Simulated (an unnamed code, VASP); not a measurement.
**Two plane-wave programs on TiO2**

The input INCAR:

```
SYSTEM = TiO2
ALGO = Normal
EDIFF = 1E-7
EDIFFG = -0.04
ENCUT = 600
GGA = PE
IBRION = 2
ISIF = 3
ISMEAR = 0
ISPIN = 2
LASPH = .TRUE.
LCHARG = .FALSE.
LMAXMIX = 4
LORBIT = 11
LREAL = .FALSE.
LWAVE = .FALSE.
MAGMOM = 1 0 0
NELM = 150
NSW = 90
PREC = Accurate
SIGMA = 0.1
```

KPOINTS

```
k-points
0
G
  6 6 4
  0 0 0
```

File POSCAR:

```
TiO2
1.0
    3.0146707600      0.0000000000      0.0000000000
   -1.5073353800      2.6107814600      0.0000000000
    0.0000000000      0.0000000000      4.2197756600
Ti O
1 2
Direct
    0.0000000000      0.0000000000      0.7781499200
    0.3333333300      0.6666666700      0.9835939400
    0.6666666700      0.3333333300      0.5469803600
```

Input for the unnamed code:

```yaml
crystal:
  lattice:
    - [3.01467076, 0.0, 0.0]
    - [-1.50733538, 2.61078146, 0.0]
    - [0.0, 0.0, 4.21977566]
  atoms:
    - { symbol: Ti, position: [0.0, 0.0, 0.77814992], spin: 1.0 }
    - { symbol: O, position: [0.33333333, 0.66666667, 0.98359394] }
    - { symbol: O, position: [0.66666667, 0.33333333, 0.54698036] }
basis:
  ecutwfc: 420
kpoints:
  mp_grid: { grid: [6, 6, 4] }
hamiltonian:
  xc: pbe
scf:
  occupations: { method: gaussian, width: 0.1 }
  lower_state_search: "off"
output:
  forces: true
  stress: true
  eigenvalues: true
  populations: true
magnetization:
  spin_polarized: true
relax:
  adjacent_minimum: "off"
  f_tol: 0.04
  max_steps: 70
  cell: { stress_tol: 0.4 }
```

Alike in both runs: task relaxation of cell and atoms; functional PBE; k mesh 6 × 6 × 4; occupations gaussian, width 0.1 eV; collinear spin.

|  | VASP | unnamed code |
| --- | --- | --- |
| version | VASP 6.6.1 | unnamed code |
| potentials or method | VASP PAW PBE potentials, release 64 (Ti_sv, O), cutoff 600 eV | scalar-relativistic, plane waves, PAW |
| valence electrons in the cell | 24 | 24 |

|  | VASP | unnamed code | unnamed code less VASP |
| --- | --- | --- | --- |
| gap on the k mesh at the Fermi level, each at its own relaxed structure (eV) | 2.60 | 2.68 | +0.083 |
| net moment per atom (μB) | 0.00 | 0.00 | 0.000 |
| relaxed volume (Å³/atom) | 12.86 | 13.57 | +0.707 |
| relaxed cell length with the largest relative difference (Å) | 4.958 | 5.257 | +0.2985 |

One of these differences is far larger than is usual between the two programs; its cause wasn't traced. The unnamed code's warnings: seeded moment not kept.

Noted on VASP's run: the volume moved by over 15 %.

How long it took:

- unnamed code: 108 s of wall time on 1 thread of an Intel Xeon Platinum 8259CL (Skylake/Cascade Lake), started by `dft run input.yaml --threads 1 --pin off --max-ram 2560MiB --backend cpu --events-out ev --progress --plain --runs-dir out`.

Each run was timed once on a host shared with other jobs, which can slow it. The unnamed code's time covers its whole relaxation, of 15 steps. The unnamed code was a development build.
